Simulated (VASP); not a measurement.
A run of VASP 6.6.1 is set up as follows.

Contents of INCAR:

```
ALGO = Normal ; EDIFF = 1E-6
ENCUT = 520 ; GGA = PE
ISIF = 2 ; ISMEAR = 0
ISPIN = 2 ; LASPH = True
LCHARG = False ; LORBIT = 11
LREAL = False ; LWAVE = False
MAGMOM = 0 0 0 0 1 1 ; NBANDS = 25
NELM = 150 ; PREC = Accurate
SIGMA = 0.1
```

Contents of KPOINTS:

```
k-points
0
Gamma
  4 4 4
```

POSCAR

```
Al2O
1.0
    0.0000000000      3.6248322484      3.6248322484
    3.6248322484      0.0000000000      3.6248322484
    3.6248322484      3.6248322484      0.0000000000
Al O
4 2
Direct
    0.6250000000      0.1250000000      0.6250000000
    0.6250000000      0.6250000000      0.1250000000
    0.1250000000      0.6250000000      0.6250000000
    0.6250000000      0.6250000000      0.6250000000
    0.0000000000      0.0000000000      0.0000000000
    0.2500000000      0.2500000000      0.2500000000
```

Potentials or basis: VASP PAW PBE potentials, release 64 (Al, O).

Launch:

```sh
$ cat potpaw_PBE.64/Al/POTCAR potpaw_PBE.64/O/POTCAR > POTCAR
$ mpirun -np 1 vasp_std > vasp.out
```

Problem. Estimate the net moment.

Solution. 0.01 μB per cell.

Problem. Estimate the pressure.

Solution. 0.2 GPa.

Problem. Estimate the band gap on the k mesh.

Solution. Zero (filled and empty bands overlap).

Caveat: the k points lie up to 0.38 Å⁻¹ apart, too coarse for converged energies and pressures of a metal.

Cost: the PBE single point behind this (6 atoms in its input) took 33 s (wall time) on one MPI rank of Intel Xeon 6975P-C (Granite Rapids). The host was shared with other jobs.
